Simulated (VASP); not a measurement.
Input of a VASP 6.6.1 run:

INCAR

```
  PREC = Accurate
  ENCUT = 520
  EDIFF = 1E-6
  ISMEAR = -1
  SIGMA = 0.01
  LREAL = Auto
  LASPH = T
  NELM = 120
  ALGO = Normal
  ISIF = 2
  LWAVE = F
  LCHARG = F
  GGA = PE
  NBANDS = 89
  GGA_COMPAT = F
```

Contents of KPOINTS:

```
Automatic mesh
0
Gamma
  1 1 1
  0.25 0.25 0.25
```

File POSCAR:

```
Mg16O17
1.0
   -4.2543812300      4.2543812300      4.2543812300
    4.2543812300     -4.2543812300      4.2543812300
    4.2543812300      4.2543812300     -4.2543812300
Mg O
16 17
Direct
   -0.0067357621     -0.0073676989     -0.0062123018
    0.0007453493      0.2536355916      0.7547956627
   -0.0057910889      0.5070554056      0.5082091574
    0.0008336112      0.7533773601      0.2543338130
    0.2588611458      0.0095107838      0.7569005517
    0.2348469603      0.2435490484      0.4984219527
    0.2352525422      0.4972719617      0.2448867282
    0.2585809641      0.7556648843      0.0105379602
    0.4928432330     -0.0007360647      0.5007483779
    0.4996137828      0.2598393139      0.2609394739
    0.4928159670      0.4996947582      0.0005074769
    0.5000277091      0.7464342823      0.7474505288
    0.7468772374      0.0071522739      0.2474691249
    0.7470856108      0.2466181198      0.0082304566
    0.7462014635      0.4735555868      0.7787582543
    0.7472611945      0.7782892085      0.4748467264
    0.0012059333      0.0065534795      0.5023862189
   -0.0088563995      0.2490329246      0.2501086392
    0.0010290568      0.5013263703      0.0074735898
    0.0498892761      0.7781666289      0.7789293721
    0.2468622211      0.0002666663      0.2541087509
    0.2469580047      0.2531956921      0.0016960163
    0.2467968767      0.5002236248      0.7543773880
    0.2469147552      0.7531255021      0.5013202590
    0.5027734668      0.0046371021      0.0057928518
    0.4923858222      0.2468643366      0.7532552507
    0.4442232367      0.4754174322      0.4770656155
    0.4923703088      0.7518270759      0.2482447959
    0.7469370581      0.0099666668      0.7519598802
    0.7465727278      0.2437902115      0.5036985132
    0.7467829816      0.5027915658      0.2451022707
    0.7467426703      0.7508580748      0.0110273380
    0.7473554503      0.6279154019      0.6286348955
```

Potentials or basis: VASP PAW PBE potentials, release 64 (Mg, O).

Run with:

```console
$ cat potpaw_PBE.64/Mg/POTCAR potpaw_PBE.64/O/POTCAR > POTCAR
$ mpirun -np 1 vasp_std > vasp.out
```

What does it give for the band gap on the k mesh?

3.17 eV.

Estimate the pressure.

6.5 GPa.

What does it give for the largest force?

0.058 eV/Å.

Forces on the atoms (eV/Å):
```
Mg   0.014  0.005  0.013
Mg  -0.009  0.006 -0.002
Mg  -0.003 -0.003  0.004
Mg   0.011  0.001  0.000
Mg   0.002 -0.002 -0.009
Mg   0.014 -0.001  0.017
Mg   0.021  0.010 -0.006
Mg  -0.002 -0.004  0.006
Mg   0.000 -0.003  0.002
Mg   0.005 -0.001 -0.002
Mg   0.005  0.006 -0.007
Mg   0.004 -0.002 -0.005
Mg   0.001  0.000 -0.004
Mg   0.001  0.001 -0.014
Mg   0.017 -0.001  0.019
Mg   0.021 -0.016 -0.014
O   -0.005  0.006  0.018
O   -0.007 -0.004 -0.004
O   -0.008  0.002  0.002
O    0.005  0.015  0.000
O   -0.005  0.000 -0.011
O   -0.014 -0.014  0.003
O   -0.002 -0.008  0.000
O   -0.001 -0.002 -0.004
O    0.001 -0.005 -0.002
O   -0.007  0.001 -0.007
O   -0.021 -0.015  0.004
O   -0.006 -0.025  0.017
O    0.001  0.002 -0.001
O    0.003 -0.001  0.010
O   -0.014  0.003  0.003
O   -0.015 -0.001  0.004
O   -0.009  0.049 -0.030
```

Caveat: the k points lie up to 1.04 Å⁻¹ apart.

Time and hardware: the PBE single point behind this (33 atoms in its input) needed 1.8 min of wall time on one MPI rank of Intel Xeon 8481C. The host was shared with other jobs, which can slow a run.
